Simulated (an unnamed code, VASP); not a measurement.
**C11O: VASP beside the unnamed code**

```
CELL_PARAMETERS angstrom
3.64732 0.00000 0.00000
-1.66588 3.93102 0.00000
0.00000 0.00000 23.18096
ATOMIC_POSITIONS crystal
C 0.50018 0.33339 0.17256
C 0.49982 0.66661 0.17256
C 0.50018 0.83339 0.22572
C 0.49982 0.16661 0.22572
C 0.50002 0.33532 0.27887
C 0.49998 0.66468 0.27887
C 0.50013 0.83665 0.33226
C 0.49987 0.16335 0.33226
C 0.49976 0.35443 0.38096
C 0.50024 0.64557 0.38096
C 0.49976 0.60443 0.54704
O 0.49976 0.60443 0.49743
```

Alike in both runs: task single point; functional PBE; dispersion D3(BJ); k mesh 8 × 7 × 1; occupations gaussian, width 0.05 eV; no spin polarisation.

|  | VASP | unnamed code |
| --- | --- | --- |
| version | VASP 6.6.1 | unnamed code |
| potentials or method | VASP PAW PBE potentials, release 64 (C, O) | scalar-relativistic, plane waves, PAW |
| plane-wave cutoff (eV) | 520 | 420 |
| valence electrons in the cell | 50 | 50 |

```csv
,VASP,unnamed code,unnamed code less VASP
gap on the k mesh at the Fermi level (eV),none,none,-
rms of the force components (eV/Å),1.642,1.684,+0.0418
```

A gap of «none» marks a metal or a gap that the smearing closes.

Noted on VASP's run: the standard files for N, O and F lose accuracy on very short bonds.

Run times:

- unnamed code: 36 s of wall time on 1 thread of an Arm Neoverse V2, started by `dft run input.yaml --threads 1 --pin off --max-ram 3072MiB --backend cpu --events-out ev --progress --plain --runs-dir out`.

Each run was timed once on a shared host, so it is rough. A time includes anything else that the run computed. The unnamed code was a development build. These times show the scale of the cost.
